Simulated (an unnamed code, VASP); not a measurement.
## One calculation of Sb2O, two programs

Contents of INCAR:

```
PREC = Accurate ; ENCUT = 600
EDIFF = 1E-6 ; ISMEAR = 0
SIGMA = 0.1 ; LREAL = F
LASPH = T ; NELM = 60
ALGO = Fast ; ISIF = 3
LWAVE = F ; LCHARG = F
GGA = PE ; IBRION = 2
NSW = 90 ; EDIFFG = -0.04
```

File KPOINTS:

```
regular mesh
0
Gamma
  6 6 6
```

The input POSCAR:

```
Sb2O
1.0
    5.0866752200      0.0000000000      0.0000000000
   -2.5433376100      4.4051899600      0.0000000000
    0.0000000000      0.0000000000      3.2335506500
Sb O
2 1
Direct
    0.3333333300      0.6666666700      0.5000000000
    0.6666666700      0.3333333300      0.5000000000
    0.0000000000      0.0000000000      0.0000000000
```

Input for the unnamed code:

```yaml
crystal:
  lattice:
    - [5.08667522, 0.0, 0.0]
    - [-2.54333761, 4.40518996, 0.0]
    - [0.0, 0.0, 3.23355065]
  atoms:
    - { symbol: Sb, position: [0.33333333, 0.66666667, 0.5] }
    - { symbol: Sb, position: [0.66666667, 0.33333333, 0.5] }
    - { symbol: O, position: [0.0, 0.0, 0.0] }
basis:
  ecutwfc: 420
kpoints:
  mp_grid: { grid: [6, 6, 6] }
hamiltonian:
  xc: pbe
scf:
  occupations: { method: gaussian, width: 0.1 }
  lower_state_search: "off"
output:
  forces: true
  stress: true
  eigenvalues: true
relax:
  adjacent_minimum: "off"
  f_tol: 0.04
  max_steps: 70
  cell: { stress_tol: 0.4 }
```

Change from the starting cell: species swapped into the Li2Pt type (P6/mmm, No. 191).

Alike in both runs: task relaxation of cell and atoms; functional PBE; k mesh 6 × 6 × 6; occupations gaussian, width 0.1 eV; no spin polarisation.

```csv
,VASP,unnamed code
version,VASP 6.6.1,unnamed code
potentials or method,"VASP PAW PBE potentials, release 64 (Sb, O)","scalar-relativistic, plane waves, PAW"
plane-wave cutoff (eV),600,420
valence electrons in the cell,16,36
```

```tsv
	VASP	unnamed code	unnamed code less VASP
gap on the k mesh at the Fermi level, each at its own relaxed structure (eV)	none	none	-
relaxed volume (Å³/atom)	20.56	20.67	+0.112
relaxed length of the cell vector where the two differ most in proportion (Å)	2.986	2.992	+0.0065
```

A gap of «none» marks a metal or a gap that the smearing closes. VASP's potentials hold 16 valence electrons a cell and the unnamed code's 36, so a difference there can come from the potentials and not from the codes.

Spin-orbit coupling is off throughout.

Run times:

|  | unnamed code | VASP |
| --- | --- | --- |
| wall time | 15 s | not given |
| run on | 1 thread | 1 core |
| processor | Arm Neoverse V2 | virtual AMD Turin |
| launch command | `dft run input.yaml --threads 1 --pin off --max-ram 2560MiB --backend cpu --events-out ev --progress --plain --runs-dir out` | `mpirun -np 1 vasp_std > vasp.out` |

Each time is that of a single run on a shared host, so it is rough. The unnamed code's time covers its whole relaxation, of 7 steps. The unnamed code was a development build. These times show the scale of the cost.
